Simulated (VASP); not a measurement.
# Zr3H in VASP: further runs

The runs below take Zr3H through single point, with PBE.

Everything below comes from runs of VASP 6.6.1. Logs are shortened: lines on timing, memory, paths and dates and some standing lists are left out, and cuts for length are marked.

## Step 1: The cell of the first run

The cell holds a slab with vacuum, 4 atoms: a = 3.096 Å, b = 3.096 Å, c = 21.832 Å, α = 90.00°, β = 90.00°, γ = 109.47°.

## Step 2: Single point, PBE

INCAR

```
SYSTEM = Zr3H
ALGO = Normal
DIPOL = 0.5 0.5 0.357
EDIFF = 1E-6
ENCUT = 400
GGA = PE
GGA_COMPAT = .False.
IDIPOL = 3
ISIF = 2
ISMEAR = 0
LASPH = .True.
LCHARG = .True.
LDIPOL = .True.
LELF = .True.
LREAL = .False.
LVACPOTAV = .True.
LVHAR = .True.
LWAVE = .False.
NBANDS = 26
NELM = 120
NELMDL = -8
PREC = Accurate
SIGMA = 0.1
```

KPOINTS

```
k-points
0
Gamma
  9 9 1
  0 0 0
```

POSCAR

```
Zr3H
1.0
    3.0956614539      0.0000000000      0.0000000000
   -1.0318871513      2.9186176084      0.0000000000
    0.0000000000      0.0000000000     21.8321902890
Zr H
3 1
Direct
    0.5000000000      0.5000000000      0.1832156988
    0.0000000000      0.0000000000      0.2941678493
    0.5000000000      0.5000000000      0.4045489789
    0.6666666667      0.6666666667      0.5469991847
```

Potentials or basis: VASP PAW PBE potentials, release 64 (Zr_sv, H).

Run with:

```console
$ cat potpaw_PBE.64/Zr_sv/POTCAR potpaw_PBE.64/H/POTCAR > POTCAR
$ mpirun -np 1 vasp_std > vasp.out
```

OUTCAR:

```text
SYSTEM = Zr3H
   EDIFF = 1E-6
   ENCUT = 400
   GGA = PE
   ISIF = 2
   ISMEAR = 0
   LASPH = .True.
   LREAL = .False.
   NELM = 120
   NELMDL = -8
   PREC = Accurate

 ion  position               nearest neighbor table
   1  0.500  0.500  0.183-   2 3.01   2 3.01   2 3.50   2 3.50
   2  0.000  0.000  0.294-   3 3.00   3 3.00   1 3.01   1 3.01   3 3.49   3 3.49   1 3.50   1 3.50

   3  0.500  0.500  0.405-   2 3.00   2 3.00   2 3.49   2 3.49
   4  0.667  0.667  0.547-

  LATTYP: Found a base centered orthorhombic cell.
 ALAT       =     3.5745619474
 B/A-ratio  =     1.4142135624
 C/A-ratio  =     6.1076547588

  Lattice vectors:

 A1 = (   3.0956614539,   0.0000000000,   0.0000000000)
 A2 = (  -1.0318871513,   2.9186176084,   0.0000000000)
 A3 = (   0.0000000000,   0.0000000000,  21.8321902890)

Analysis of symmetry for initial positions (statically):
=====================================================================
 Subroutine PRICEL returns:
 Original cell was already a primitive cell.

 Routine SETGRP: Setting up the symmetry group for a
 base centered orthorhombic supercell.

 Subroutine GETGRP returns: Found  2 space group operations
 (whereof  2 operations were pure point group operations)
 out of a pool of  8 trial point group operations.

The static configuration has the point symmetry C_1h.

Analysis of symmetry for dynamics (positions and initial velocities):
=====================================================================
 Subroutine PRICEL returns:
 Original cell was already a primitive cell.

 Routine SETGRP: Setting up the symmetry group for a
 base centered orthorhombic supercell.

 Subroutine GETGRP returns: Found  2 space group operations
 (whereof  2 operations were pure point group operations)
 out of a pool of  8 trial point group operations.

The dynamic configuration has the point symmetry C_1h.

 Subroutine INISYM returns: Found  2 space group operations
 (whereof  2 operations are pure point group operations),
 and found     1 'primitive' translations

----------------------------------------------------------------------------------------

                                     Primitive cell

  volume of cell :     197.2550

[... 90 lines left out ...]
   NELM   =    120;   NELMIN=  2; NELMDL= -8     # of ELM steps
   EDIFF  = 0.1E-05   stopping-criterion for ELM
   LREAL  =      F    real-space projection
   EDIFFG = 0.1E-04   stopping-criterion for IOM
   NSW    =      0    number of steps for IOM
   IBRION =     -1    ionic relax: 0-MD 1-quasi-New 2-CG
   NFREE  =      0    steps in history (QN), initial steepest desc. (CG)
   ISIF   =      2    stress and relaxation
   ISYM   =      2    0-nonsym 1-usesym 2-fastsym
   POTIM  = 0.5000    time-step for ionic-motion
   TEBEG  =    0.0;   TEEND  =   0.0 temperature during run
   PSTRESS=    0.0 pullay stress
   NELECT =      37.0000    total number of electrons
   NUPDOWN=      -1.0000    fix difference up-down
   EMIN   =  10.00;   EMAX   =-10.00  energy-range for DOS
   EFERMI =   0.00;   METHOD = LEGACY
   ISMEAR =     0;   SIGMA  =   0.10  broadening in eV -4-tet -1-fermi 0-gaus
   EFERMI_NEDOS =   21; number of points for ismear=-14 and -15
   IALGO  =     38    algorithm
   IMIX   =      4    mixing-type and parameters
     AMIX     =   0.40;   BMIX     =  1.00
     AMIX_MAG =   1.60;   BMIX_MAG =  1.00
  volume/ion in A,a.u.               =      49.31       332.79
  Fermi-wavevector in a.u.,A,eV,Ry     =   0.937129  1.770917 11.948785  0.878211
  Thomas-Fermi vector in A             =   2.064209
   LORBIT       =      0    0 simple, 1 ext, 2 COOP (PROOUT), +10 PAW based schemes
   GGA     = PE    functional components
   LHFCALC =     F    Hartree Fock is set to
   AEXX    =    0.0000 exact exchange contribution
   IVDW    =     0    specifies the selected vdW correction
   LEPSILON=     F    determine dielectric tensor
   LRPA    =     F    only Hartree local field effects (RPA)
 non-spin polarized calculation
 Gauss-broadening in eV      SIGMA  =   0.10
  energy-cutoff  :      400.00
  volume of cell :      197.25
 maximum number of plane-waves:      3626
   NGX = 11   NGY = 11   NGZ = 71

 dipolmoment           0.000000      0.000000     -0.029510 electrons x Angstroem

 number of electron      36.9999999 magnetization

 dipolmoment           0.000000      0.000000      0.116560 electrons x Angstroem

 Free energy of the ion-electron system (eV)
  ---------------------------------------------------
  ext. energy  EPLUGINS =         0.00000000
  ---------------------------------------------------
  free energy    TOTEN  =       -24.98569076 eV

  energy without entropy =      -24.94429361  energy(sigma->0) =      -24.96499218

 E-fermi :  -0.1539     XC(G=0):  -5.2005

 val. band max:       -0.1617220340   @ k =  -0.4444   0.1111   0.0000
 cond. band min:      -0.1452619450   @ k =   0.2222   0.2222   0.0000
 fundamental gap:      0.0164600890
 Fermi energy:        -0.1539167171

 k-point     1 :       0.0000    0.0000    0.0000
  band No.  band energies     occupation
      1     -48.9698      2.00000
      2     -48.8055      2.00000
      3     -48.2643      2.00000
      4     -27.2464      2.00000
      5     -26.9885      2.00000
      6     -26.6694      2.00000
[... 685 lines left out ...]
     25       3.9513      0.00000
     26       4.1875      0.00000

 [... further k-points ...]

------------------------ aborting loop because EDIFF is reached ----------------------------------------

  FORCE on cell =-STRESS in cart. coord.  units (eV):
  Direction    XX          YY          ZZ          XY          YZ          ZX
  --------------------------------------------------------------------------------------
  -------------------------------------------------------------------------------------
  Total       -2.0242617     -1.4484466     -3.0279111      0.8143256      0.0581822      0.0411411
  in kB      -16.4417968    -11.7648148    -24.5938057      6.6142513      0.4725768      0.3341627
  external PRESSURE =     -17.6001391 kB  Pullay stress =       0.0000000 kB

 VOLUME and BASIS-vectors are now :
 -----------------------------------------------------------------------------
  energy-cutoff  :      400.00
  volume of cell :      197.25
      direct lattice vectors                 reciprocal lattice vectors
     3.095661454  0.000000000  0.000000000     0.323032739  0.114209320  0.000000000
    -1.031887151  2.918617608  0.000000000     0.000000000  0.342627961  0.000000000
     0.000000000  0.000000000 21.832190289     0.000000000  0.000000000  0.045803925

 POSITION                                       TOTAL-FORCE (eV/Angst)
 -----------------------------------------------------------------------------------
      1.03189      1.45931      4.00000         0.001503      0.002126      0.032524
      0.00000      0.00000      6.42233         0.016391      0.023180     -0.223576
      1.03189      1.45931      8.83219        -0.046271     -0.065437      1.241463
      1.37585      1.94575     11.94219         0.028377      0.040132     -1.050411
 -----------------------------------------------------------------------------------
    total drift:                                0.000041      0.000058     -0.000125

  FREE ENERGIE OF THE ION-ELECTRON SYSTEM (eV)
  ---------------------------------------------------
  free  energy   TOTEN  =       -24.9856907569 eV

  energy  without entropy=      -24.9442936085  energy(sigma->0) =      -24.96499218

 vacuum level on the upper side and lower side of the slab         6.258         3.924
```

OSZICAR:

```text
N       E                     dE             d eps       ncg     rms          rms(c)
DAV:   1     0.270272767429E+03    0.27027E+03   -0.17311E+04  1644   0.101E+03
DAV:   2     0.108559595681E+00   -0.27016E+03   -0.26454E+03  1590   0.322E+02
DAV:   3    -0.266200740960E+02   -0.26729E+02   -0.26272E+02  2424   0.630E+01
DAV:   4    -0.279557088544E+02   -0.13356E+01   -0.13284E+01  1860   0.176E+01
[... 21 lines left out ...]
DAV:  26    -0.249856797845E+02   -0.18056E-04   -0.41368E-06  1480   0.690E-03    0.235E-03
DAV:  27    -0.249856874992E+02   -0.77147E-05   -0.18172E-06  1182   0.376E-03    0.877E-04
DAV:  28    -0.249856889520E+02   -0.14528E-05   -0.18726E-07   942   0.192E-03    0.741E-04
DAV:  29    -0.249856902224E+02   -0.12704E-05   -0.83955E-08   850   0.110E-03    0.306E-04
DAV:  30    -0.249856907569E+02   -0.53448E-06   -0.27225E-08   798   0.680E-04
   1 F= -.24985691E+02 E0= -.24964992E+02  d E =-.413971E-01
```

stdout:

```text
POSCAR found type information on POSCAR ZrH
 POSCAR found :  2 types and       4 ions
 scaLAPACK will be used
 LDA part: xc-table for (Slater+PW92), standard interpolation
 POSCAR, INCAR and KPOINTS ok, starting setup
 FFT: planning ... GRIDC
 FFT: planning ... GRID_SOFT
 FFT: planning ... GRID
 WAVECAR not read
 entering main loop
 -----------------------------------------------------------------------------
|                                                                             |
|           W    W    AA    RRRRR   N    N  II  N    N   GGGG   !!!           |
|           W    W   A  A   R    R  NN   N  II  NN   N  G    G  !!!           |
|           W    W  A    A  R    R  N N  N  II  N N  N  G       !!!           |
|           W WW W  AAAAAA  RRRRR   N  N N  II  N  N N  G  GGG   !            |
|           WW  WW  A    A  R   R   N   NN  II  N   NN  G    G                |
|           W    W  A    A  R    R  N    N  II  N    N   GGGG   !!!           |
|                                                                             |
|     Did not find any points to average over, which means that no vacuum     |
|     field-free region was found. Please increase the size of  your cell     |
|     in the dimension of the dipole correction to obtain accurate            |
|     workfunction values.                                                    |
|                                                                             |
 -----------------------------------------------------------------------------
```

It took 2.5 min on 1 thread of Intel Xeon 8481C, shared host; peak memory 0.26 GiB.

Results:

```yaml
Free_energy: -24.9857 eV
Largest_force: 1.244 eV/Å
Band_gap_on_the_k_mesh: zero (an odd number of electrons rules out a gap without spin polarisation)
```

Forces in eV/Å, atoms in the order of the input:
```
Zr   0.002  0.002  0.033
Zr   0.016  0.023 -0.224
Zr  -0.046 -0.065  1.241
H    0.028  0.040 -1.050
```

Levels at points of the mesh, in eV from the Fermi level:
```
           k point  band 14  band 15  band 16  band 17  band 18  band 19  band 20  band 21  band 22  band 23
(0.00, 0.00, 0.00)    -3.64    -2.88    -1.92    -0.63    -0.08     0.03     0.96     1.17     1.24     1.45
```

## Step 3: Single point, PBE

INCAR

```
PREC = Accurate ; ENCUT = 400
EDIFF = 1E-6 ; ISMEAR = 0
SIGMA = 0.1 ; LREAL = F
LASPH = T ; NELM = 120
ALGO = Normal ; ISIF = 2
LWAVE = F ; LCHARG = F
LDIPOL = T ; IDIPOL = 3
DIPOL = 0.5 0.5 0.342 ; GGA = PE
NBANDS = 26 ; GGA_COMPAT = F
NELMDL = -8
```

KPOINTS

```
Automatic mesh
0
Gamma
  9 9 1
```

POSCAR: that of step 2 with these lines changed.

```diff
@@ -11,2 +11,2 @@
     0.5000000000      0.5000000000      0.4045489789
-    0.6666666667      0.6666666667      0.5469991847
+    0.6666666667      0.6666666667      0.4874540826
```

Potentials or basis: VASP PAW PBE potentials, release 64 (Zr_sv, H).

Run with:

```console
$ cat potpaw_PBE.64/Zr_sv/POTCAR potpaw_PBE.64/H/POTCAR > POTCAR
$ mpirun -np 1 vasp_std > vasp.out
```

Wall time 2.5 min (1 thread of Intel Xeon (Emerald Rapids), shared host); peak memory 0.26 GiB.

The run converged. Its results:

```yaml
Free_energy: -26.7524 eV
Largest_force: 1.015 eV/Å
Band_gap_on_the_k_mesh: zero (an odd number of electrons rules out a gap without spin polarisation)
```

Forces on the atoms (eV/Å):
```
Zr  -0.025 -0.035  0.065
Zr   0.130  0.185 -0.414
Zr  -0.478 -0.675  0.589
H    0.372  0.526 -0.240
```

Levels at points of the mesh, in eV from the Fermi level:
| k point | band 16 | band 17 | band 18 | band 19 | band 20 | band 21 | band 22 | band 23 |
| --- | --- | --- | --- | --- | --- | --- | --- | --- |
| (0.00, 0.00, 0.00) | -2.28 | -0.61 | -0.01 | 0.04 | 0.97 | 1.24 | 1.45 | 1.56 |

(Part 1 of 2 ends here.)

The gap in the log of VASP goes by the Fermi energy; the results here count the filled bands.